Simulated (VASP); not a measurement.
# Ag (C2/m) in VASP: relaxation of cell and atoms with PBE

Aim: the relaxation of cell and atoms of Ag with PBE.

All numbers are computed with VASP 6.6.1; they aren't measurements. Logs are shortened: lines on timing, memory, paths and dates and some standing lists are left out, and cuts for length are marked.

### Step 1. The cell of the first run

The structure is monoclinic, space group C2/m (No. 12). The conventional cell has a = 5.072 Å, b = 2.989 Å, c = 7.336 Å, α = 90.00°, β = 103.39°, γ = 90.00°. Ag (site symmetry 2/m) has 12 Ag at 2.92 to 2.99 Å within 3.8 Å. Ag (site symmetry m) has 12 Ag at 2.92 to 2.99 Å within 3.8 Å.

### Step 2. Relaxation of cell and atoms, PBE

The input, INCAR:

```
PREC = Accurate ; ENCUT = 600
EDIFF = 1E-7 ; ISMEAR = 0
SIGMA = 0.1 ; LREAL = F
LASPH = T ; NELM = 100
ALGO = Fast ; ISIF = 3
LWAVE = F ; LCHARG = F
GGA = PE ; IBRION = 2
NSW = 80 ; EDIFFG = -0.01
```

The input, KPOINTS:

```
regular mesh
0
Gamma
  16 16 6
```

The input, POSCAR:

```
Ag
1.0
    2.5359325885     -1.4943695829      0.0053070108
    2.5359325885      1.4943695829      0.0053070108
   -1.7135826369      0.0000000000      7.1331120934
Ag
3
Direct
    0.0000000000      0.0000000000      0.0000000000
    0.2233516683      0.2233516683      0.6669021798
    0.7766483317      0.7766483317      0.3330978202
```

Potentials or basis: VASP PAW PBE potentials, release 64 (Ag).

The run is started by

```
$ cat potpaw_PBE.64/Ag/POTCAR > POTCAR
$ mpirun -np 1 vasp_std > vasp.out
```

OUTCAR:

```text
PREC = Accurate
   ENCUT = 600
   EDIFF = 1E-7
   ISMEAR = 0
   LREAL = F
   LASPH = T
   NELM = 100
   ISIF = 3
   GGA = PE
   IBRION = 2
   NSW = 80
   EDIFFG = -0.01

 ion  position               nearest neighbor table
   1  0.000  0.000  0.000-   2 2.92   3 2.92   3 2.93   3 2.93   2 2.93   2 2.93
   2  0.223  0.223  0.667-   1 2.92   3 2.93   1 2.93   1 2.93   3 2.93   3 2.93
   3  0.777  0.777  0.333-   1 2.92   2 2.93   1 2.93   1 2.93   2 2.93   2 2.93

  LATTYP: Found a base centered monoclinic cell.
 ALAT       =     5.0718762831
 B/A-ratio  =     0.5892768275
 C/A-ratio  =     1.4464177013
 COS(beta)  =    -0.2315484345

  Lattice vectors:

 A1 = (   2.5359325885,  -1.4943695829,   0.0053070108)
 A2 = (   2.5359325885,   1.4943695829,   0.0053070108)
 A3 = (  -1.7135826369,   0.0000000000,   7.1331120934)

Analysis of symmetry for initial positions (statically):
=====================================================================
 Subroutine PRICEL returns:
 Original cell was already a primitive cell.

 Routine SETGRP: Setting up the symmetry group for a
 base centered monoclinic supercell.

 Subroutine GETGRP returns: Found  4 space group operations
 (whereof  4 operations were pure point group operations)
 out of a pool of  4 trial point group operations.

The static configuration has the point symmetry C_2h.

Analysis of symmetry for dynamics (positions and initial velocities):
=====================================================================
 Subroutine PRICEL returns:
 Original cell was already a primitive cell.

 Routine SETGRP: Setting up the symmetry group for a
 base centered monoclinic supercell.

 Subroutine GETGRP returns: Found  4 space group operations
 (whereof  4 operations were pure point group operations)
 out of a pool of  4 trial point group operations.

The dynamic configuration has the point symmetry C_2h.

 Subroutine INISYM returns: Found  4 space group operations
 (whereof  4 operations are pure point group operations),
 and found     1 'primitive' translations

----------------------------------------------------------------------------------------

                                     Primitive cell

  volume of cell :      54.0908

  direct lattice vectors                    reciprocal lattice vectors
     2.535932589 -1.494369583  0.005307011     0.197067052 -0.334589251  0.047341283
     2.535932589  1.494369583  0.005307011     0.197067052  0.334589251  0.047341283
[... 97 lines left out ...]
   PSTRESS=    0.0 pullay stress
   NELECT =      33.0000    total number of electrons
   NUPDOWN=      -1.0000    fix difference up-down
   EMIN   =  10.00;   EMAX   =-10.00  energy-range for DOS
   EFERMI =   0.00;   METHOD = LEGACY
   ISMEAR =     0;   SIGMA  =   0.10  broadening in eV -4-tet -1-fermi 0-gaus
   EFERMI_NEDOS =   21; number of points for ismear=-14 and -15
   IALGO  =     68    algorithm
   IMIX   =      4    mixing-type and parameters
     AMIX     =   0.40;   BMIX     =  1.00
     AMIX_MAG =   1.60;   BMIX_MAG =  1.00
  volume/ion in A,a.u.               =      18.03       121.67
  Fermi-wavevector in a.u.,A,eV,Ry     =   1.388476  2.623840 26.230214  1.927866
  Thomas-Fermi vector in A             =   2.512599
   LORBIT       =      0    0 simple, 1 ext, 2 COOP (PROOUT), +10 PAW based schemes
   GGA     = PE    functional components
   LHFCALC =     F    Hartree Fock is set to
   AEXX    =    0.0000 exact exchange contribution
   IVDW    =     0    specifies the selected vdW correction
   LEPSILON=     F    determine dielectric tensor
   LRPA    =     F    only Hartree local field effects (RPA)
 conjugate gradient relaxation of ions
 non-spin polarized calculation
 RMM-DIIS sequential band-by-band and
 Gauss-broadening in eV      SIGMA  =   0.10
  energy-cutoff  :      600.00
  volume of cell :       54.09
 maximum number of plane-waves:      1824
   NGX = 11   NGY = 11   NGZ = 29

--------------------------------------- Ionic step        1  -------------------------------------------

 number of electron      32.9999999 magnetization

 Free energy of the ion-electron system (eV)
  ---------------------------------------------------
  ext. energy  EPLUGINS =         0.00000000
  ---------------------------------------------------
  free energy    TOTEN  =        -8.14313643 eV

  energy without entropy =       -8.13912486  energy(sigma->0) =       -8.14113065

------------------------ aborting loop because EDIFF is reached ----------------------------------------

  FORCE on cell =-STRESS in cart. coord.  units (eV):
  Direction    XX          YY          ZZ          XY          YZ          ZX
  --------------------------------------------------------------------------------------
  -------------------------------------------------------------------------------------
  Total       -0.2158136     -0.6008197     -0.0388537      0.0000000      0.0000000     -0.0144231
  in kB       -6.3924350    -17.7963799     -1.1508544      0.0000000      0.0000000     -0.4272144
  external PRESSURE =      -8.4465564 kB  Pullay stress =       0.0000000 kB
[... 246 lines left out ...]
--------------------------------------- Ionic step        8  -------------------------------------------

 number of electron      32.9999997 magnetization

 Free energy of the ion-electron system (eV)
  ---------------------------------------------------
  ext. energy  EPLUGINS =         0.00000000
  ---------------------------------------------------
  free energy    TOTEN  =        -8.14810327 eV

  energy without entropy =       -8.14397704  energy(sigma->0) =       -8.14604015

 E-fermi :   7.7950     XC(G=0): -11.9368

 val. band max:        7.7930207016   @ k =   0.4375   0.3750   0.5000
 cond. band min:       7.7986826581   @ k =   0.0625   0.0625   0.5000
 fundamental gap:      0.0056619564
 Fermi energy:         7.7949901710

 k-point     1 :       0.0000    0.0000    0.0000
  band No.  band energies     occupation
      1       0.3716      2.00000
      2       1.8059      2.00000
      3       1.8142      2.00000
      4       3.1396      2.00000
      5       3.1619      2.00000
      6       3.1657      2.00000
[... 541 lines left out ...]
     19      15.7246      0.00000
     20      15.7429      0.00000

 [... further k-points ...]

------------------------ aborting loop because EDIFF is reached ----------------------------------------

  FORCE on cell =-STRESS in cart. coord.  units (eV):
  Direction    XX          YY          ZZ          XY          YZ          ZX
  --------------------------------------------------------------------------------------
  -------------------------------------------------------------------------------------
  Total        0.0267315     -0.0066306     -0.0087541      0.0000000      0.0000000      0.0134533
  in kB        0.7997250     -0.1983678     -0.2618951      0.0000000      0.0000000      0.4024823
  external PRESSURE =       0.1131540 kB  Pullay stress =       0.0000000 kB
[... 18 lines left out ...]
  FREE ENERGIE OF THE ION-ELECTRON SYSTEM (eV)
  ---------------------------------------------------
  free  energy   TOTEN  =        -8.1481032651 eV

  energy  without entropy=       -8.1439770401  energy(sigma->0) =       -8.14604015

 reached required accuracy - stopping structural energy minimisation
```

It took 54 min on 1 thread of Oxide Virtual Turin-like, shared host; peak memory 0.51 GiB.

What came out:

```yaml
Free_energy: -8.1481 eV
Relaxed_volume: 17.85 Å³/atom
Relaxed_cell: a = 2.933 Å, b = 2.933 Å, c = 7.378 Å, α = 101.51°, β = 101.51°, γ = 60.15°
Space_group_after_relaxing_to_0.1_Å: R-3m (No. 166)
Energy_gained_by_relaxing: 1.7 meV/atom
Ionic_steps: 8
Pressure_after_relaxing: 0.0 GPa
Largest_force_after_relaxing: 0.005 eV/Å
Band_gap_on_the_k_mesh: zero (an odd number of electrons rules out a gap without spin polarisation)
```

Forces on the atoms (eV/Å):
```
Ag   0.000  0.000  0.000
Ag  -0.005  0.000  0.000
Ag   0.005  0.000  0.000
```

The path:
```tsv
step	energy change (eV)	largest force (eV/Å)	pressure (GPa)	volume (Å³)
1	0.0000	0.0165	-0.84	54.09
2	-0.0034	0.0079	0.36	53.35
3	-0.0034	0.0078	0.37	53.35
4	-0.0047	0.0009	0.16	53.46
5	-0.0049	0.0072	-0.03	53.57
6	-0.0049	0.0053	0.00	53.55
7	-0.0049	0.0052	0.01	53.54
8	-0.0050	0.0053	0.01	53.55
```

Final structure:
```
Ag
1.0
     2.53794   -1.46959    0.00509
     2.53794    1.46959    0.00509
    -1.71563    0.00000    7.17596
Ag
3
Direct
  0.00000 0.00000 0.00000
  0.22366 0.22366 0.66691
  0.77634 0.77634 0.33309
```
